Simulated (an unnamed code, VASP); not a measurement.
# Two plane-wave programs on Mg5ZnO6

Contents of INCAR:

```
ALGO = Normal ; EDIFF = 1E-6
ENCUT = 520 ; GGA = PE
ISIF = 2 ; ISMEAR = 0
LASPH = T ; LCHARG = F
LREAL = F ; LWAVE = F
NBANDS = 41 ; NELM = 80
PREC = Accurate ; SIGMA = 0.1
```

File KPOINTS:

```
k-points
0
Gamma
  6 6 1
```

Contents of POSCAR:

```
Mg5ZnO6
1.0
    3.0187913742      0.0000000000      0.0000000000
   -1.5093956871      2.6143500188      0.0000000000
    0.0000000000      0.0000000000     14.7673278216
Mg Zn O
5 1 6
Direct
    0.3333333333      0.6666666667      0.8323042667
    0.6666666667      0.3333333333      0.1676957333
    0.3333333333      0.6666666667      0.3338966698
    0.0000000000      0.0000000000      0.5000000000
    0.6666666667      0.3333333333      0.6661033302
    0.0000000000      0.0000000000      0.0000000000
    0.6666666667      0.3333333333      0.9133950012
    0.3333333333      0.6666666667      0.0866049988
    0.0000000000      0.0000000000      0.2508633090
    0.6666666667      0.3333333333      0.4169515992
    0.3333333333      0.6666666667      0.5830484008
    0.0000000000      0.0000000000      0.7491366910
```

Input for the unnamed code:

```yaml
crystal:
  lattice:
    - [3.0187913742, 0.0, 0.0]
    - [-1.5093956871, 2.6143500188, 0.0]
    - [0.0, 0.0, 14.7673278216]
  atoms:
    - { symbol: Mg, position: [0.3333333333, 0.6666666667, 0.8323042667] }
    - { symbol: Mg, position: [0.6666666667, 0.3333333333, 0.1676957333] }
    - { symbol: Mg, position: [0.3333333333, 0.6666666667, 0.3338966698] }
    - { symbol: Mg, position: [0.0, 0.0, 0.5] }
    - { symbol: Mg, position: [0.6666666667, 0.3333333333, 0.6661033302] }
    - { symbol: Zn, position: [0.0, 0.0, 0.0] }
    - { symbol: O, position: [0.6666666667, 0.3333333333, 0.9133950012] }
    - { symbol: O, position: [0.3333333333, 0.6666666667, 0.0866049988] }
    - { symbol: O, position: [0.0, 0.0, 0.250863309] }
    - { symbol: O, position: [0.6666666667, 0.3333333333, 0.4169515992] }
    - { symbol: O, position: [0.3333333333, 0.6666666667, 0.5830484008] }
    - { symbol: O, position: [0.0, 0.0, 0.749136691] }
basis:
  ecutwfc: 420
kpoints:
  mp_grid: { grid: [6, 6, 1] }
hamiltonian:
  xc: pbe
scf:
  occupations: { method: gaussian, width: 0.1 }
  lower_state_search: "off"
output:
  forces: true
  stress: true
  eigenvalues: true
```

Alike in both runs: task single point; functional PBE; k mesh 6 × 6 × 1; occupations gaussian, width 0.1 eV; no spin polarisation.

```csv
,VASP,unnamed code
version,VASP 6.6.1,unnamed code
potentials or method,"VASP PAW PBE potentials, release 64 (Mg, Zn, O)","scalar-relativistic, plane waves, PAW"
plane-wave cutoff (eV),520,420
valence electrons in the cell,58,98
```

|  | VASP | unnamed code | unnamed code less VASP |
| --- | --- | --- | --- |
| gap on the k mesh at the Fermi level (eV) | 3.28 | 3.30 | +0.022 |
| least direct gap on the mesh (eV) | 3.28 | 3.30 | +0.022 |
| pressure (GPa) | -0.5 | 0.0 | +0.45 |
| rms of the force components (eV/Å) | 0.017 | 0.000 | -0.0163 |

Atom by atom the forces differ by 0.017 eV/Å (rms over components). The functional is the same, so the differences come from potentials, cutoffs and numerics. VASP's potentials hold 58 valence electrons a cell and the unnamed code's 98, so a difference there can come from the potentials and not from the codes.

The k mesh is coarse, so the values compare programs but aren't converged.

Time and hardware:

- unnamed code: 5.5 s of wall time on 1 thread of an Intel Xeon at 2.5 GHz (Skylake/Cascade Lake), started by `dft run input.yaml --threads 1 --pin off --max-ram 2560MiB --backend cpu --events-out ev --progress --plain --runs-dir out`.

Each run was timed once on a host shared with other jobs, which can slow it. A time includes anything else that the run computed. The unnamed code was a development build. These times show the scale of the cost.
